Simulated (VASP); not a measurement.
# Ag (Fm-3m) in VASP: a series of runs

Ag is run at these levels: PBE; tasks: single point.

Program: VASP 6.6.1. These are calculated values, not measurements. Logs are shortened: lines on timing, memory, paths and dates and some standing lists are left out, and cuts for length are marked.

## (1) The cell of the first run

It takes space group Fm-3m (No. 225, cubic). The conventional cell has a = 4.090 Å, b = 4.090 Å, c = 4.090 Å, α = 90.00°, β = 90.00°, γ = 90.00°. Within 3.8 Å of Ag (site symmetry m-3m) lie 12 Ag at 2.89 Å.

## (2) Single point, PBE

The input, INCAR:

```
SYSTEM = Ag
ALGO = Normal
EDIFF = 1E-6
ENCUT = 500
GGA = PE
GGA_COMPAT = .False.
ISIF = 2
ISMEAR = 0
LASPH = .True.
LCHARG = .True.
LELF = .True.
LREAL = .False.
LVHAR = .True.
LWAVE = .False.
NBANDS = 12
NELM = 120
PREC = Accurate
SIGMA = 0.05
```

The input, KPOINTS:

```
k-points
0
Gamma
  18 18 18
  0 0 0
```

The input, POSCAR:

```
Ag
1.0
    0.0000000000      2.0450000000      2.0450000000
    2.0450000000      0.0000000000      2.0450000000
    2.0450000000      2.0450000000      0.0000000000
Ag
1
Direct
    0.0000000000      0.0000000000      0.0000000000
```

Potentials or basis: VASP PAW PBE potentials, release 64 (Ag).

Run with:

```console
> cat potpaw_PBE.64/Ag/POTCAR > POTCAR
> mpirun -np 1 vasp_std > vasp.out
```

OUTCAR:

```text
SYSTEM = Ag
   EDIFF = 1E-6
   ENCUT = 500
   GGA = PE
   ISIF = 2
   ISMEAR = 0
   LASPH = .True.
   LREAL = .False.
   NELM = 120
   PREC = Accurate

 ion  position               nearest neighbor table
   1  0.000  0.000  0.000-

  LATTYP: Found a face centered cubic cell.
 ALAT       =     4.0900000000

  Lattice vectors:

 A1 = (   0.0000000000,   2.0450000000,   2.0450000000)
 A2 = (   2.0450000000,   0.0000000000,   2.0450000000)
 A3 = (   2.0450000000,   2.0450000000,   0.0000000000)

Analysis of symmetry for initial positions (statically):
=====================================================================
 Subroutine PRICEL returns:
 Original cell was already a primitive cell.

 Routine SETGRP: Setting up the symmetry group for a
 face centered cubic supercell.

 Subroutine GETGRP returns: Found 48 space group operations
 (whereof 48 operations were pure point group operations)
 out of a pool of 48 trial point group operations.

The static configuration has the point symmetry O_h .

Analysis of symmetry for dynamics (positions and initial velocities):
=====================================================================
 Subroutine PRICEL returns:
 Original cell was already a primitive cell.

 Routine SETGRP: Setting up the symmetry group for a
 face centered cubic supercell.

 Subroutine GETGRP returns: Found 48 space group operations
 (whereof 48 operations were pure point group operations)
 out of a pool of 48 trial point group operations.

The dynamic configuration has the point symmetry O_h .

 Subroutine INISYM returns: Found 48 space group operations
 (whereof 48 operations are pure point group operations),
 and found     1 'primitive' translations

----------------------------------------------------------------------------------------

                                     Primitive cell

  volume of cell :      17.1045

  direct lattice vectors                    reciprocal lattice vectors
     0.000000000  2.045000000  2.045000000    -0.244498778  0.244498778  0.244498778
     2.045000000  0.000000000  2.045000000     0.244498778 -0.244498778  0.244498778
     2.045000000  2.045000000  0.000000000     0.244498778  0.244498778 -0.244498778

  length of vectors
     2.892066735  2.892066735  2.892066735     0.423484305  0.423484305  0.423484305

  position of ions in fractional coordinates (direct lattice)
     0.000000000  0.000000000  0.000000000

  ion indices of the primitive-cell ions
   primitive index   ion index
                 1           1

----------------------------------------------------------------------------------------

 KPOINTS: k-points

Automatic generation of k-mesh.
 Grid dimensions read from file:
 generate k-points for:   18   18   18

 Generating k-lattice:

  Cartesian coordinates                     Fractional coordinates (reciprocal lattice)
    -0.013583265  0.013583265  0.013583265     0.055555556  0.000000000  0.000000000
     0.013583265 -0.013583265  0.013583265     0.000000000  0.055555556  0.000000000
     0.013583265  0.013583265 -0.013583265     0.000000000  0.000000000  0.055555556

  Length of vectors
     0.023526906  0.023526906  0.023526906

  Shift w.r.t. Gamma in fractional coordinates (k-lattice)
     0.000000000  0.000000000  0.000000000

 Subroutine IBZKPT returns following result:
 ===========================================

 Found    195 irreducible k-points:

 Following reciprocal coordinates:
            Coordinates               Weight
  0.000000  0.000000  0.000000      1.000000
  0.055556  0.000000  0.000000      8.000000
  0.111111  0.000000  0.000000      8.000000
  0.166667  0.000000  0.000000      8.000000
  0.222222  0.000000  0.000000      8.000000
  0.277778  0.000000  0.000000      8.000000
[... 16 lines left out ...]
 -0.277778  0.055556  0.000000     24.000000
 -0.222222  0.055556  0.000000     24.000000
 [... further k-points ...]
   k-points           NKPTS =    195   k-points in BZ     NKDIM =    195   number of bands    NBANDS=     12
   number of dos      NEDOS =    301   number of ions     NIONS =      1
   total plane-waves  NPLWV =  13824
   dimension x,y,z NGX =    24 NGY =   24 NGZ =   24
   dimension x,y,z NGXF=    48 NGYF=   48 NGZF=   48
   ions per type =               1
   NGX,Y,Z   is equivalent  to a cutoff of  13.80, 13.80, 13.80 a.u.
   NGXF,Y,Z  is equivalent  to a cutoff of  27.59, 27.59, 27.59 a.u.
 SYSTEM =  Ag
   PREC   = accura    normal or accurate (medium, high low for compatibility)
   ISTART =      0    job   : 0-new  1-cont  2-samecut
   ICHARG =      2    charge: 1-file 2-atom 10-const
   ISPIN  =      1    spin polarized calculation?
   LNONCOLLINEAR =      F non collinear calculations
   LSORBIT =      F    spin-orbit coupling
   LASPH  =      T    aspherical Exc in radial PAW
   ENCUT  =  500.0 eV  36.75 Ry    6.06 a.u.   5.27  5.27  5.27*2*pi/ulx,y,z
   NELM   =    120;   NELMIN=  2; NELMDL= -5     # of ELM steps
   EDIFF  = 0.1E-05   stopping-criterion for ELM
   LREAL  =      F    real-space projection
   EDIFFG = 0.1E-04   stopping-criterion for IOM
   NSW    =      0    number of steps for IOM
   IBRION =     -1    ionic relax: 0-MD 1-quasi-New 2-CG
   NFREE  =      0    steps in history (QN), initial steepest desc. (CG)
   ISIF   =      2    stress and relaxation
   ISYM   =      2    0-nonsym 1-usesym 2-fastsym
   POTIM  = 0.5000    time-step for ionic-motion
   TEBEG  =    0.0;   TEEND  =   0.0 temperature during run
   PSTRESS=    0.0 pullay stress
   NELECT =      11.0000    total number of electrons
   NUPDOWN=      -1.0000    fix difference up-down
   EMIN   =  10.00;   EMAX   =-10.00  energy-range for DOS
   EFERMI =   0.00;   METHOD = LEGACY
   ISMEAR =     0;   SIGMA  =   0.05  broadening in eV -4-tet -1-fermi 0-gaus
   EFERMI_NEDOS =   21; number of points for ismear=-14 and -15
   IALGO  =     38    algorithm
   IMIX   =      4    mixing-type and parameters
     AMIX     =   0.40;   BMIX     =  1.00
     AMIX_MAG =   1.60;   BMIX_MAG =  1.00
  volume/ion in A,a.u.               =      17.10       115.43
  Fermi-wavevector in a.u.,A,eV,Ry     =   1.413088  2.670348 27.168338  1.996817
  Thomas-Fermi vector in A             =   2.534769
   LORBIT       =      0    0 simple, 1 ext, 2 COOP (PROOUT), +10 PAW based schemes
   GGA     = PE    functional components
   LHFCALC =     F    Hartree Fock is set to
   AEXX    =    0.0000 exact exchange contribution
   IVDW    =     0    specifies the selected vdW correction
   LEPSILON=     F    determine dielectric tensor
   LRPA    =     F    only Hartree local field effects (RPA)
 non-spin polarized calculation
 Gauss-broadening in eV      SIGMA  =   0.05
  energy-cutoff  :      500.00
  volume of cell :       17.10
 maximum number of plane-waves:       448
 NGX is ok and might be reduce to    24

 number of electron      10.9999999 magnetization

 Free energy of the ion-electron system (eV)
  ---------------------------------------------------
  ext. energy  EPLUGINS =         0.00000000
  ---------------------------------------------------
  free energy    TOTEN  =        -2.71125006 eV

  energy without entropy =       -2.71085400  energy(sigma->0) =       -2.71105203

 E-fermi :   8.3325     XC(G=0): -12.1908

 val. band max:        8.3203923240   @ k =   0.5000   0.1667   0.0556
 cond. band min:       8.4890094018   @ k =   0.5000   0.3333   0.1111
 fundamental gap:      0.1686170778
 Fermi energy:         8.3324683554

 k-point     1 :       0.0000    0.0000    0.0000
  band No.  band energies     occupation
      1       0.6418      2.00000
      2       3.5920      2.00000
      3       3.5920      2.00000
      4       3.5920      2.00000
      5       4.6201      2.00000
      6       4.6201      2.00000
      7      24.4042      0.00000
      8      27.9638      0.00000
      9      27.9638      0.00000
     10      27.9638      0.00000
     11      32.7619      0.00000
     12      33.8834      0.00000

 k-point     2 :       0.0556    0.0000    0.0000
  band No.  band energies     occupation
      1       0.7383      2.00000
      2       3.5695      2.00000
      3       3.6188      2.00000
      4       3.6188      2.00000
      5       4.6097      2.00000
      6       4.6097      2.00000
      7      24.4248      0.00000
      8      27.1225      0.00000
      9      28.0034      0.00000
     10      28.0034      0.00000
     11      32.8714      0.00000
     12      33.7687      0.00000

 k-point     3 :       0.1111    0.0000    0.0000
  band No.  band energies     occupation
      1       1.0172      2.00000
      2       3.5173      2.00000
      3       3.6886      2.00000
      4       3.6886      2.00000
      5       4.5892      2.00000
      6       4.5892      2.00000
      7      24.1731      0.00000
      8      25.7233      0.00000
      9      28.0989      0.00000
     10      28.0989      0.00000
     11      32.0311      0.00000
     12      33.3712      0.00000
[... 286 lines left out ...]
 k-point    23 :      -0.2778    0.0556    0.0000
  band No.  band energies     occupation
      1       2.1960      2.00000
      2       3.7227      2.00000
      3       3.7841      2.00000
      4       4.2196      2.00000
      5       4.7631      2.00000
      6       5.2649      2.00000
      7      17.7860      0.00000
      8      24.2998      0.00000
      9      26.4498      0.00000
     10      28.8611      0.00000
     11      30.6292      0.00000
     12      30.8385      0.00000

 k-point    24 :      -0.2222    0.0556    0.0000
  band No.  band energies     occupation
      1       2.0497      2.00000
      2       3.6036      2.00000
      3       3.8351      2.00000
      4       3.8556      2.00000
      5       4.5730      2.00000
      6       4.9382      2.00000
      7      19.9282      0.00000
      8      24.6083      0.00000
      9      26.9932      0.00000
     10      29.5501      0.00000
     11      30.1247      0.00000
     12      31.1140      0.00000

 [... further k-points ...]
[... 5 lines left out ...]
  --------------------------------------------------------------------------------------
  -------------------------------------------------------------------------------------
  Total        0.4503035      0.4503035      0.4503035      0.0000000      0.0000000     -0.0000000
  in kB       42.1799449     42.1799449     42.1799449      0.0000000      0.0000000     -0.0000000
  external PRESSURE =      42.1799449 kB  Pullay stress =       0.0000000 kB

 VOLUME and BASIS-vectors are now :
 -----------------------------------------------------------------------------
  energy-cutoff  :      500.00
  volume of cell :       17.10
      direct lattice vectors                 reciprocal lattice vectors
     0.000000000  2.045000000  2.045000000    -0.244498778  0.244498778  0.244498778
     2.045000000  0.000000000  2.045000000     0.244498778 -0.244498778  0.244498778
     2.045000000  2.045000000  0.000000000     0.244498778  0.244498778 -0.244498778

 POSITION                                       TOTAL-FORCE (eV/Angst)
 -----------------------------------------------------------------------------------
      0.00000      0.00000      0.00000         0.000000     -0.000000     -0.000000
 -----------------------------------------------------------------------------------
    total drift:                               -0.000000      0.000000      0.000000

  FREE ENERGIE OF THE ION-ELECTRON SYSTEM (eV)
  ---------------------------------------------------
  free  energy   TOTEN  =        -2.7112500634 eV

  energy  without entropy=       -2.7108540031  energy(sigma->0) =       -2.71105203
```

Wall time 44 s (1 thread of Intel Xeon 8259CL, shared host); peak memory 0.17 GiB.

Results:

```yaml
Free_energy: -2.7113 eV
Pressure: 4.2 GPa
Band_gap_on_the_k_mesh: zero (an odd number of electrons rules out a gap without spin polarisation)
```

Levels at points of the mesh, in eV from the Fermi level:
| k point | band 3 | band 4 | band 5 | band 6 | band 7 | band 8 | band 9 | band 10 |
| --- | --- | --- | --- | --- | --- | --- | --- | --- |
| (0.00, 0.00, 0.00) | -4.74 | -4.74 | -3.71 | -3.71 | 16.07 | 19.63 | 19.63 | 19.63 |
| (0.50, 0.00, 0.00) | -4.76 | -2.92 | -2.92 | -0.34 | 3.64 | 15.30 | 17.90 | 17.90 |
| (0.50, 0.50, 0.00) | -2.95 | -2.71 | -2.71 | 1.66 | 6.77 | 10.70 | 10.70 | 17.20 |

Caveat: the cell stands under pressure.

## (3) Single point, PBE (17.60 Å³/atom)

This run uses another cell than the first one, of 17.60 Å³/atom.

The input, INCAR:

```
PREC = Accurate
ENCUT = 500
EDIFF = 1E-6
ISMEAR = 0
SIGMA = 0.05
LREAL = F
LASPH = T
NELM = 120
ALGO = Normal
ISIF = 2
LWAVE = F
LCHARG = F
GGA = PE
NBANDS = 12
GGA_COMPAT = F
```

The input, KPOINTS:

```
regular mesh
0
Gamma
  18 18 18
```

The input, POSCAR:

```
Ag
1.0
    0.0000000000      2.0645527095      2.0645527095
    2.0645527095      0.0000000000      2.0645527095
    2.0645527095      2.0645527095      0.0000000000
Ag
1
Direct
    0.0000000000      0.0000000000      0.0000000000
```

Potentials or basis: VASP PAW PBE potentials, release 64 (Ag).

Run with:

```console
> cat potpaw_PBE.64/Ag/POTCAR > POTCAR
> mpirun -np 1 vasp_std > vasp.out
```

Run time: 42 s. Hardware: 1 thread of Intel Xeon 8259CL, shared host; peak memory 0.16 GiB.

Results (log left out):

| Item | Value |
| --- | --- |
| Free energy | -2.7196 eV |
| Pressure | 1.2 GPa |
| Band gap on the k mesh | zero (an odd number of electrons rules out a gap without spin polarisation) |

Levels at points of the mesh, in eV from the Fermi level:
```tsv
k point	band 3	band 4	band 5	band 6	band 7	band 8	band 9	band 10
(0.00, 0.00, 0.00)	-4.64	-4.64	-3.66	-3.66	16.01	19.40	19.40	19.40
(0.50, 0.00, 0.00)	-4.66	-2.91	-2.91	-0.26	3.48	15.23	17.60	17.60
(0.50, 0.50, 0.00)	-2.94	-2.71	-2.71	1.69	6.55	10.56	10.56	16.86
```

## (4) Single point, PBE (17.83 Å³/atom)

This run uses another cell than the first one, of 17.83 Å³/atom.

The input, INCAR:

```
SYSTEM = Ag
PREC     = Accurate       ! precision mode
ENCUT    = 500            ! plane-wave cutoff, eV
EDIFF    = 1E-6           ! SCF threshold, eV
ISMEAR   = 0              ! smearing method
SIGMA    = 0.05           ! smearing width, eV
LREAL    = .False.        ! projectors in reciprocal space
LASPH    = .True.         ! aspherical terms in the spheres
NELM     = 120            ! most SCF steps
ALGO     = Normal         ! electronic algorithm
ISIF     = 2              ! what is computed and relaxed
LWAVE    = .False.        ! write WAVECAR
LCHARG   = .False.        ! write CHGCAR
GGA      = PE             ! functional
NBANDS   = 12             ! bands
GGA_COMPAT= .False.
```

The input, KPOINTS:

```
Automatic mesh
0
Gamma
  18 18 18
  0 0 0
```

The input, POSCAR:

```
Ag
1.0
    0.0000000000      2.0733989397      2.0733989397
    2.0733989397      0.0000000000      2.0733989397
    2.0733989397      2.0733989397      0.0000000000
Ag
1
Direct
    0.0000000000      0.0000000000      0.0000000000
```

Potentials or basis: VASP PAW PBE potentials, release 64 (Ag).

Run with:

```console
> cat potpaw_PBE.64/Ag/POTCAR > POTCAR
> mpirun -np 1 vasp_std > vasp.out
```

OUTCAR:

```text
SYSTEM = Ag
   PREC = Accurate
   ENCUT = 500
   EDIFF = 1E-6
   ISMEAR = 0
   LREAL = .False.
   LASPH = .True.
   NELM = 120
   ISIF = 2
   GGA = PE

 ion  position               nearest neighbor table
   1  0.000  0.000  0.000-

  LATTYP: Found a face centered cubic cell.
 ALAT       =     4.1467978794

  Lattice vectors:

 A1 = (   0.0000000000,   2.0733989397,   2.0733989397)
 A2 = (   2.0733989397,   0.0000000000,   2.0733989397)
 A3 = (   2.0733989397,   2.0733989397,   0.0000000000)

Analysis of symmetry for initial positions (statically):
[... 531 lines left out ...]
      6       4.4328      2.00000
      7      19.0509      0.00000
      8      23.8055      0.00000
      9      26.0194      0.00000
     10      28.4196      0.00000
     11      29.1705      0.00000
     12      30.0764      0.00000

 [... further k-points ...]
[... 5 lines left out ...]
  --------------------------------------------------------------------------------------
  -------------------------------------------------------------------------------------
  Total       -0.0060058     -0.0060058     -0.0060058      0.0000000     -0.0000000      0.0000000
  in kB       -0.5397587     -0.5397587     -0.5397587      0.0000000     -0.0000000      0.0000000
  external PRESSURE =      -0.5397587 kB  Pullay stress =       0.0000000 kB

 VOLUME and BASIS-vectors are now :
 -----------------------------------------------------------------------------
  energy-cutoff  :      500.00
  volume of cell :       17.83
      direct lattice vectors                 reciprocal lattice vectors
     0.000000000  2.073398940  2.073398940    -0.241149926  0.241149926  0.241149926
     2.073398940  0.000000000  2.073398940     0.241149926 -0.241149926  0.241149926
     2.073398940  2.073398940  0.000000000     0.241149926  0.241149926 -0.241149926

 POSITION                                       TOTAL-FORCE (eV/Angst)
 -----------------------------------------------------------------------------------
      0.00000      0.00000      0.00000        -0.000000      0.000000      0.000000
 -----------------------------------------------------------------------------------
    total drift:                               -0.000000     -0.000000      0.000000

  FREE ENERGIE OF THE ION-ELECTRON SYSTEM (eV)
  ---------------------------------------------------
  free  energy   TOTEN  =        -2.7204088316 eV

  energy  without entropy=       -2.7200412572  energy(sigma->0) =       -2.72022504
```

Run time: 41 s. Hardware: 1 thread of Intel Xeon 8259CL, shared host; peak memory 0.17 GiB.

What came out:

| Property | Result |
| --- | --- |
| Free energy | -2.7204 eV |
| Pressure | -0.1 GPa |
| Band gap on the k mesh | zero (an odd number of electrons rules out a gap without spin polarisation) |

## (5) Summary

```tsv
cell	gap on the mesh (eV)	pressure (GPa)
a = 2.892 Å, angles 60.0°, 1 atom	none	4.2
a = 2.920 Å, angles 60.0°, 1 atom	none	1.2
a = 2.932 Å, angles 60.0°, 1 atom	none	-0.1
```

Alike in all rows: task single point; level PBE; potentials or basis VASP PAW PBE potentials, release 64 (Ag); no spin polarisation; k mesh 18 × 18 × 18; cutoff (eV) 500; smearing gaussian 0.05 eV.

Caveats: the cell stands under pressure (at least some runs).

Absolute energies hang on the potentials; compare differences alone.

The gap in the log of VASP goes by the Fermi energy; the results here count the filled bands.